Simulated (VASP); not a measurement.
Here is a VASP 6.6.1 calculation.

Contents of INCAR:

```
SYSTEM = Hf6MgO16
PREC = Accurate
ENCUT = 520
EDIFF = 1E-6
ISMEAR = -1
SIGMA = 0.01
LREAL = .False.
LASPH = .True.
NELM = 120
ALGO = Normal
ISIF = 2
LWAVE = .False.
LCHARG = .True.
GGA = PE
LELF = .True.
LVHAR = .True.
NBANDS = 96
NELECT = 162.0
GGA_COMPAT = .False.
```

File KPOINTS:

```
Automatic mesh
0
Gamma
  2 2 2
  0.5 0.5 0.5
```

Contents of POSCAR:

```
Hf6MgO16
1.0
   -0.8929106200      5.2124939800      5.2775973300
    4.2687115500      0.0000000000      5.2725637200
    5.1616221700      5.2124939800     -0.0050336100
Hf Mg O
6 1 16
Direct
    0.4400457100      0.2767021500      0.0268751400
    0.9434601100      0.7747155700      0.5063162200
    0.0156661500      0.7755061000      0.9412401000
    0.0912543100      0.2210521400      0.4896403600
    0.5523112300      0.7552968400      0.9452988000
    0.9726089900      0.2411193700      0.0616997700
    0.5940158700      0.5210609800      0.4899330100
    0.1204643100      0.8512510400      0.6151445500
    0.6594640100      0.3580764400      0.0542035500
    0.1033005300      0.4227614900      0.1320553700
    0.6326726500      0.9003847300      0.6401355200
    0.3359591100      0.6622253800      0.9293651100
    0.8919184000      0.1604220200      0.3866283100
    0.3928546200      0.0784262800      0.3344867600
    0.9227781100      0.5789761900      0.8417752000
    0.2957883300      0.0241232200      0.0468281400
    0.8287069400      0.5112926100      0.5383159500
    0.0580558500      0.1211146700      0.8049020700
    0.6611878200      0.6372005200      0.1993141900
    0.2017685600      0.4887609600      0.4383749700
    0.7014221100      0.9961054400      0.9325161500
    0.4378731300      0.3596109900      0.7285540000
    0.9435470500      0.8912188600      0.1914607100
```

Potentials or basis: VASP PAW PBE potentials, release 64 (Hf_pv, Mg, O).

The run is started by

```console
$ cat potpaw_PBE.64/Hf_pv/POTCAR potpaw_PBE.64/Mg/POTCAR potpaw_PBE.64/O/POTCAR > POTCAR
$ mpirun -np 1 vasp_std > vasp.out
```

Question: Estimate the largest force.

Answer: 0.393 eV/Å.

Forces on the atoms (eV/Å):
```
Hf   0.000  0.119  0.144
Hf  -0.239 -0.131 -0.283
Hf   0.095 -0.153  0.264
Hf  -0.016  0.159  0.269
Hf   0.001  0.058 -0.147
Hf  -0.266  0.026 -0.157
Mg  -0.031 -0.032 -0.021
O    0.007 -0.019  0.021
O   -0.061 -0.229  0.138
O   -0.120 -0.020 -0.145
O   -0.024  0.017  0.004
O    0.047  0.166 -0.170
O    0.085  0.023 -0.027
O    0.074 -0.087 -0.035
O    0.175 -0.026  0.137
O    0.055  0.080  0.145
O    0.116  0.091  0.234
O    0.020 -0.113 -0.192
O   -0.084 -0.151  0.015
O   -0.035 -0.004 -0.158
O   -0.106 -0.021 -0.201
O    0.122  0.074  0.010
O    0.186  0.172  0.153
```

Caveat: the k points lie up to 0.55 Å⁻¹ apart; the cell carries a net charge on a neutralising background, which shifts energy and pressure.

The PBE single point behind this (23 atoms in its input) needed 15 min (wall time) on one MPI rank of virtual AMD Turin. The host was shared with other jobs.
